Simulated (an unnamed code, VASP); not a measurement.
AlN: VASP beside the unnamed code

```
CELL_PARAMETERS angstrom
3.13200 0.00000 0.00000
-1.56600 2.71239 0.00000
0.00000 0.00000 28.00000
ATOMIC_POSITIONS crystal
Al 0.33333 0.66667 0.51530
N 0.66667 0.33333 0.48470
```

Alike in both runs: task single point; functional PBE; k mesh 9 × 9 × 1; occupations gaussian, width 0.02 eV; no spin polarisation.

|  | VASP | unnamed code |
| --- | --- | --- |
| version | VASP 6.6.1 | unnamed code |
| potentials or method | VASP PAW PBE potentials, release 64 (Al, N) | scalar-relativistic, plane waves, PAW |
| plane-wave cutoff (eV) | 520 | 420 |
| valence electrons in the cell | 8 | 8 |

VASP gave:

| Item | Value |
| --- | --- |
| gap on the k mesh at the Fermi level (eV) | 0.23 |
| least direct gap on the mesh (eV) | 0.23 |
| rms of the force components (eV/Å) | 3.077 |

**Question.** Estimate the unnamed code's values.

**Answer.** gap on the k mesh at the Fermi level (eV): 0.24; least direct gap on the mesh (eV): 0.24; rms of the force components (eV/Å): 3.077.

Atom by atom the forces differ by 0.001 eV/Å (rms over components).

Run times:

|  | VASP | unnamed code |
| --- | --- | --- |
| wall time | not given | 4.4 s |
| run on | 1 core | 1 thread |
| processor | Intel Xeon 8481C | Arm Neoverse V2 |
| launch command | `mpirun -np 1 vasp_std > vasp.out` | `dft run input.yaml --threads 1 --pin off --max-ram 3072MiB --backend cpu --events-out ev --progress --plain --runs-dir out` |

Each time is that of a single run on a shared host, so it is rough. A run may also have computed things that aren't shown. The unnamed code was a development build. These times show the scale of the cost.
